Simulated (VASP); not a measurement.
Write the native input for VASP 6.6.1 that does the following.

| Quantity | Value |
| --- | --- |
| Task | single point |
| Functional | PBEsol |
| Potentials or basis | VASP PAW PBE potentials, release 64 (Na_pv, Sc_sv, Te) |
| Cutoff | 400 eV |
| k mesh | 5 × 5 × 3 |
| Occupations | gaussian, width 0.0105 eV |
| Spin | no spin polarisation |
| Dipole correction | no |
| k mesh for the DOS | 8 × 8 × 5 |
| Occupations for the DOS | tetrahedron |
| Further INCAR settings | ALGO = Normal; EDIFF = 1e-06; NBANDS = 23 |

Crystal: NaScTe2.

```xyz
4
Lattice="4.1400 0.0094 -0.0012 -2.0619 3.5726 0.0089 -2.0695 1.2048 7.4496" Properties=species:S:1:pos:R:3 pbc="T T T"
Na   -3.6377    4.3385    7.2617
Sc    0.1140    2.5501    3.5546
Te   -1.8430    3.3277    5.4318
Te    1.7383    1.3328    2.1245
```

These files were run (other wordings do the same):

POSCAR

```
NaScTe2
1.0
    4.1400432500      0.0093983500     -0.0012052300
   -2.0618826000      3.5726427200      0.0089094500
   -2.0694535700      1.2048133000      7.4495581900
Na Sc Te
1 1 2
Direct
    0.0492740000      0.8858680000      0.9737310000
    0.5405010000      0.5516370000      0.4765860000
    0.2601410000      0.6851300000      0.7283620000
    0.6993350000      0.2751280000      0.2849740000
```

INCAR.step1

```
SYSTEM = NaScTe2
PREC     = Accurate       ! precision mode
ENCUT    = 400            ! plane-wave cutoff, eV
EDIFF    = 1E-6           ! SCF threshold, eV
ISMEAR   = 0              ! smearing method
SIGMA    = 0.0105         ! smearing width, eV
LREAL    = .False.        ! projectors in reciprocal space
LASPH    = .True.         ! aspherical terms in the spheres
NELM     = 120            ! most SCF steps
ALGO     = Normal         ! electronic algorithm
ISIF     = 2              ! what is computed and relaxed
LWAVE    = .False.        ! write WAVECAR
LCHARG   = .True.         ! write CHGCAR
LMAXMIX  = 4              ! l up to which the mixer works
GGA      = PS             ! functional
NBANDS   = 23             ! bands
GGA_COMPAT= .False.      
NEDOS    = 2001           ! points of the DOS
LORBIT   = 11             ! projections on sites
```

KPOINTS.step1

```
Automatic mesh
0
Gamma
  5 5 3
  0 0 0
```

INCAR.step2

```
SYSTEM = NaScTe2
PREC     = Accurate       ! precision mode
ENCUT    = 400            ! plane-wave cutoff, eV
EDIFF    = 1E-6           ! SCF threshold, eV
ISMEAR   = -5             ! smearing method
SIGMA    = 0.0105         ! smearing width, eV
LREAL    = .False.        ! projectors in reciprocal space
LASPH    = .True.         ! aspherical terms in the spheres
NELM     = 120            ! most SCF steps
ALGO     = Normal         ! electronic algorithm
ISIF     = 2              ! what is computed and relaxed
LWAVE    = .False.        ! write WAVECAR
LCHARG   = .False.        ! write CHGCAR
LMAXMIX  = 4              ! l up to which the mixer works
GGA      = PS             ! functional
LORBIT   = 10             ! projections on sites
NBANDS   = 23             ! bands
NEDOS    = 1001           ! points of the DOS
ICHARG   = 11             ! starting density
GGA_COMPAT= .False.
```

KPOINTS.step2

```
Automatic mesh
0
Gamma
  8 8 5
  0 0 0
```

Potentials or basis: VASP PAW PBE potentials, release 64 (Na_pv, Sc_sv, Te).

Run with:

```sh
$ cat potpaw_PBE.64/Na_pv/POTCAR potpaw_PBE.64/Sc_sv/POTCAR potpaw_PBE.64/Te/POTCAR > POTCAR
$ cp INCAR.step1 INCAR
$ cp KPOINTS.step1 KPOINTS
$ mpirun -np 1 vasp_std > vasp.out
$ cp INCAR.step2 INCAR
$ cp KPOINTS.step2 KPOINTS
$ mpirun -np 1 vasp_std > vasp.out
```

It gave:

```json
{
 "Valence electrons inside the program's atomic spheres": "Na 6.06; Sc 9.46; Te 3.49, 3.57"
}
```

Run time: 5 min on 1 thread of Intel(R) Xeon(R) Processor (Emerald Rapids), on a shared host, peak memory 0.39 GiB.
